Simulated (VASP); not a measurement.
# InAs in VASP: a series of runs

InAs is run at these levels: PBE+D3(BJ); tasks: single point.

Program: VASP 6.6.1. These are calculated values, not measurements. Logs are shortened: lines on timing, memory, paths and dates and some standing lists are left out, and cuts for length are marked.

### 1 The cell of the first run

The cell holds a slab with vacuum, 4 atoms: a = 4.335 Å, b = 4.335 Å, c = 18.839 Å, α = 90.00°, β = 90.00°, γ = 120.00°.

### 2 Single point, PBE+D3(BJ)

Input file INCAR:

```
  ALGO = Normal
  DIPOL = 0.5 0.5 0.366
  EDIFF = 1E-6
  ENCUT = 400
  GGA = PE
  GGA_COMPAT = False
  IDIPOL = 3
  ISIF = 2
  ISMEAR = 0
  IVDW = 12
  LASPH = True
  LCHARG = False
  LDIPOL = True
  LREAL = False
  LWAVE = False
  NBANDS = 26
  NELM = 120
  NELMDL = -8
  PREC = Accurate
  SIGMA = 0.05
```

Input file KPOINTS:

```
k-points
0
Gamma
  6 6 1
```

Input file POSCAR:

```
InAs
1.0
    4.3353559979      0.0000000000      0.0000000000
   -2.1676779990      3.7545284287      0.0000000000
    0.0000000000      0.0000000000     18.8390615430
In As
2 2
Direct
    0.3333333333      0.6666666667      0.2744048986
    0.4444444444      0.5555555556      0.4925437247
    0.6666666667      0.3333333333      0.2388654015
    0.7777777778      0.2222222222      0.4570042277
```

Potentials or basis: VASP PAW PBE potentials, release 64 (In_d, As).

Started as:

```sh
> cat potpaw_PBE.64/In_d/POTCAR potpaw_PBE.64/As/POTCAR > POTCAR
> mpirun -np 1 vasp_std > vasp.out
```

OUTCAR:

```text
EDIFF = 1E-6
   ENCUT = 400
   GGA = PE
   ISIF = 2
   ISMEAR = 0
   IVDW = 12
   LASPH = True
   LREAL = False
   NELM = 120
   NELMDL = -8
   PREC = Accurate
 IVDW          = 12

 ion  position               nearest neighbor table
   1  0.333  0.667  0.274-   3 2.59   3 2.59   3 2.59
   2  0.444  0.556  0.493-   4 2.59   4 2.59   4 2.59
   3  0.667  0.333  0.239-   1 2.59   1 2.59   1 2.59
   4  0.778  0.222  0.457-   2 2.59   2 2.59   2 2.59

  LATTYP: Found a hexagonal cell.
 ALAT       =     4.3353559979
 C/A-ratio  =     4.3454474216

  Lattice vectors:

 A1 = (   4.3353559979,   0.0000000000,   0.0000000000)
 A2 = (  -2.1676779990,   3.7545284287,   0.0000000000)
 A3 = (   0.0000000000,   0.0000000000,  18.8390615430)

Analysis of symmetry for initial positions (statically):
=====================================================================
 Subroutine PRICEL returns:
 Original cell was already a primitive cell.

 Routine SETGRP: Setting up the symmetry group for a
 hexagonal supercell.

 Subroutine GETGRP returns: Found  2 space group operations
 (whereof  2 operations were pure point group operations)
 out of a pool of 24 trial point group operations.

The static configuration has the point symmetry C_1h.

Analysis of symmetry for dynamics (positions and initial velocities):
=====================================================================
 Subroutine PRICEL returns:
 Original cell was already a primitive cell.

 Routine SETGRP: Setting up the symmetry group for a
 hexagonal supercell.

 Subroutine GETGRP returns: Found  2 space group operations
 (whereof  2 operations were pure point group operations)
 out of a pool of 24 trial point group operations.

The dynamic configuration has the point symmetry C_1h.

 Subroutine INISYM returns: Found  2 space group operations
 (whereof  2 operations are pure point group operations),
 and found     1 'primitive' translations

----------------------------------------------------------------------------------------

                                     Primitive cell

  volume of cell :     306.6475

  direct lattice vectors                    reciprocal lattice vectors
     4.335355998  0.000000000  0.000000000     0.230661565  0.133172517  0.000000000
    -2.167677999  3.754528429  0.000000000     0.000000000  0.266345033  0.000000000
     0.000000000  0.000000000 18.839061543     0.000000000  0.000000000  0.053081200

  length of vectors
     4.335355998  4.335355998 18.839061543     0.266345033  0.266345033  0.053081200

[... 78 lines left out ...]
   ISIF   =      2    stress and relaxation
   ISYM   =      2    0-nonsym 1-usesym 2-fastsym
   POTIM  = 0.5000    time-step for ionic-motion
   TEBEG  =    0.0;   TEEND  =   0.0 temperature during run
   PSTRESS=    0.0 pullay stress
   NELECT =      36.0000    total number of electrons
   NUPDOWN=      -1.0000    fix difference up-down
   EMIN   =  10.00;   EMAX   =-10.00  energy-range for DOS
   EFERMI =   0.00;   METHOD = LEGACY
   ISMEAR =     0;   SIGMA  =   0.05  broadening in eV -4-tet -1-fermi 0-gaus
   EFERMI_NEDOS =   21; number of points for ismear=-14 and -15
   IALGO  =     38    algorithm
   IMIX   =      4    mixing-type and parameters
     AMIX     =   0.40;   BMIX     =  1.00
     AMIX_MAG =   1.60;   BMIX_MAG =  1.00
  volume/ion in A,a.u.               =      76.66       517.34
  Fermi-wavevector in a.u.,A,eV,Ry     =   0.801609  1.514821  8.742788  0.642577
  Thomas-Fermi vector in A             =   1.909128
   LORBIT       =      0    0 simple, 1 ext, 2 COOP (PROOUT), +10 PAW based schemes
   GGA     = PE    functional components
   LHFCALC =     F    Hartree Fock is set to
   AEXX    =    0.0000 exact exchange contribution
   IVDW    =    12    specifies the selected vdW correction
   LEPSILON=     F    determine dielectric tensor
   LRPA    =     F    only Hartree local field effects (RPA)
 non-spin polarized calculation
 Gauss-broadening in eV      SIGMA  =   0.05
  energy-cutoff  :      400.00
  volume of cell :      306.65
 maximum number of plane-waves:      5613
   NGX = 15   NGY = 15   NGZ = 61

 number of electron      36.0000004 magnetization

 dipolmoment           0.000000      0.000000     -0.141745 electrons x Angstroem

 Free energy of the ion-electron system (eV)
  ---------------------------------------------------
  ext. energy  EPLUGINS =         0.00000000
  ---------------------------------------------------
  free energy    TOTEN  =       -13.78095697 eV

  energy without entropy =      -13.78067229  energy(sigma->0) =      -13.78081463

 E-fermi :  -1.2390     XC(G=0):  -4.1190

 val. band max:       -1.3155773447   @ k =   0.3333   0.3333   0.0000
 cond. band min:      -1.1726367401   @ k =   0.0000   0.0000   0.0000
 fundamental gap:      0.1429406046
 Fermi energy:        -1.2389854424

 k-point     1 :       0.0000    0.0000    0.0000
  band No.  band energies     occupation
      1     -16.2008      2.00000
      2     -16.0903      2.00000
      3     -16.0874      2.00000
      4     -16.0069      2.00000
      5     -16.0014      2.00000
      6     -15.5413      2.00000
[... 366 lines left out ...]
     25       4.3091      0.00000
     26       5.2533      0.00000

------------------------ aborting loop because EDIFF is reached ----------------------------------------

 vacuum level on the upper side and lower side of the slab       (xc-potential included)        -0.772         0.753

 Edisp (eV)   -0.76980

 E8    (eV) :    -0.3687

  FORCE on cell =-STRESS in cart. coord.  units (eV):
  Direction    XX          YY          ZZ          XY          YZ          ZX
  --------------------------------------------------------------------------------------
  -------------------------------------------------------------------------------------
  Total       0.04995    -0.07498     0.07712    -0.10819    -0.20594     0.35670
  in kB       0.26097    -0.39177     0.40292    -0.56528    -1.07600     1.86368
  external pressure =        0.09 kB  Pullay stress =        0.00 kB

 VOLUME and BASIS-vectors are now :
 -----------------------------------------------------------------------------
  energy-cutoff  :      400.00
  volume of cell :      306.65
      direct lattice vectors                 reciprocal lattice vectors
     4.335355998  0.000000000  0.000000000     0.230661565  0.133172517  0.000000000
    -2.167677999  3.754528429  0.000000000     0.000000000  0.266345033  0.000000000
     0.000000000  0.000000000 18.839061543     0.000000000  0.000000000  0.053081200

 POSITION                                       TOTAL-FORCE (eV/Angst)
 -----------------------------------------------------------------------------------
     -0.00000      2.50302      5.16953         0.012597     -0.007273      0.094185
      0.72256      2.08585      9.27906        -0.015685      0.009055      0.110016
      2.16768      1.25151      4.50000        -0.100033      0.057754     -0.090850
      2.89024      0.83434      8.60953         0.103120     -0.059536     -0.113351
 -----------------------------------------------------------------------------------
    total drift:                                0.000225     -0.000130     -0.001138

  FREE ENERGIE OF THE ION-ELECTRON SYSTEM (eV)
  ---------------------------------------------------
  free  energy   TOTEN  =       -14.5507529331 eV

  energy  without entropy=      -14.5504682532  energy(sigma->0) =      -14.55061059

 vacuum level on the upper side and lower side of the slab         2.471         4.049
```

stdout:

```text
POSCAR found type information on POSCAR InAs
 POSCAR found :  2 types and       4 ions
 scaLAPACK will be used
 LDA part: xc-table for (Slater+PW92), standard interpolation
 POSCAR, INCAR and KPOINTS ok, starting setup
 FFT: planning ... GRIDC
 FFT: planning ... GRID_SOFT
 FFT: planning ... GRID
 WAVECAR not read
 entering main loop
```

Wall time 1.8 min (1 thread of Intel Xeon Platinum 8488C (Sapphire Rapids), shared host); peak memory 0.34 GiB.

Results:

* Free energy: -14.5508 eV
* Largest force: 0.164 eV/Å
* Band gap on the k mesh: 0.14 eV, indirect (least direct gap 0.26 eV)
* Dispersion energy per atom: -0.192 eV

Forces in eV/Å, atoms in the order of the input:
```
In   0.013 -0.007  0.094
In  -0.016  0.009  0.110
As  -0.100  0.058 -0.091
As   0.103 -0.060 -0.113
```

Levels at points of the mesh, in eV from the valence-band top:
```
           k point  band 14  band 15  band 16  band 17  band 18  band 19  band 20  band 21  band 22  band 23
(0.00, 0.00, 0.00)    -2.22    -0.86    -0.84    -0.13    -0.12     0.14     0.74     2.43     4.06     4.15
(0.50, 0.00, 0.00)    -5.12    -2.09    -1.58    -1.34    -0.36     0.56     1.56     2.14     2.78     4.97
(0.50, 0.50, 0.00)    -5.15    -2.10    -1.54    -1.35    -0.49     0.98     1.19     2.21     2.85     5.03
```

Caveat: spin-orbit coupling is left out, which moves the levels of the heavy elements.

### 3 Single point, PBE+D3(BJ)

Input file INCAR:

```
PREC     = Accurate       # precision mode
ENCUT    = 400            # plane-wave cutoff, eV
EDIFF    = 1E-6           # SCF threshold, eV
ISMEAR   = 0              # smearing method
SIGMA    = 0.05           # smearing width, eV
LREAL    = F              # projectors in reciprocal space
LASPH    = T              # aspherical terms in the spheres
NELM     = 120            # most SCF steps
ALGO     = Normal         # electronic algorithm
ISIF     = 2              # what is computed and relaxed
LWAVE    = F              # write WAVECAR
LCHARG   = T              # write CHGCAR
LDIPOL   = T            
IDIPOL   = 3            
DIPOL    = 0.5 0.5 0.380
GGA      = PE             # functional
IVDW     = 12             # dispersion correction
LELF     = T              # ELF
LVHAR    = T            
LVACPOTAV= T            
NBANDS   = 26             # bands
GGA_COMPAT= F            
NELMDL   = -8
```

Input file KPOINTS:

```
Automatic mesh
0
Gamma
  6 6 1
```

Input file POSCAR:

```
InAs
1.0
    4.3353559979      0.0000000000      0.0000000000
   -2.1676779990      3.7545284287      0.0000000000
    0.0000000000      0.0000000000     18.8390615430
In As
2 2
Direct
    0.3333333333      0.6666666667      0.2744048986
    0.4444444444      0.5555555556      0.5201459489
    0.6666666667      0.3333333333      0.2388654015
    0.7777777778      0.2222222222      0.4846064519
```

Potentials or basis: VASP PAW PBE potentials, release 64 (In_d, As).

Started as:

```sh
> cat potpaw_PBE.64/In_d/POTCAR potpaw_PBE.64/As/POTCAR > POTCAR
> mpirun -np 1 vasp_std > vasp.out
```

It took 1.8 min on 1 thread of Intel Xeon Platinum 8488C (Sapphire Rapids), shared host; peak memory 0.33 GiB.

It converged, with:

```yaml
Free_energy: -14.5219 eV
Largest_force: 0.105 eV/Å
Band_gap_on_the_k_mesh: 0.11 eV, indirect (least direct gap 0.12 eV)
Dispersion_energy_per_atom: -0.177 eV
```

Forces on the atoms (eV/Å):
```
In   0.001 -0.001  0.101
In  -0.003  0.002  0.012
As  -0.031  0.018 -0.016
As   0.033 -0.019 -0.098
```

Levels at points of the mesh, in eV from the valence-band top:
```tsv
k point	band 15	band 16	band 17	band 18	band 19	band 20	band 21	band 22
(0.00, 0.00, 0.00)	-0.79	-0.78	-0.02	-0.01	0.11	0.84	2.42	3.90
(0.50, 0.00, 0.00)	-2.02	-1.35	-1.24	-0.40	0.78	1.66	2.07	2.78
(0.50, 0.50, 0.00)	-2.02	-1.34	-1.25	-0.45	0.95	1.47	2.14	2.79
```

Caveat: spin-orbit coupling is left out, which moves the levels of the heavy elements.
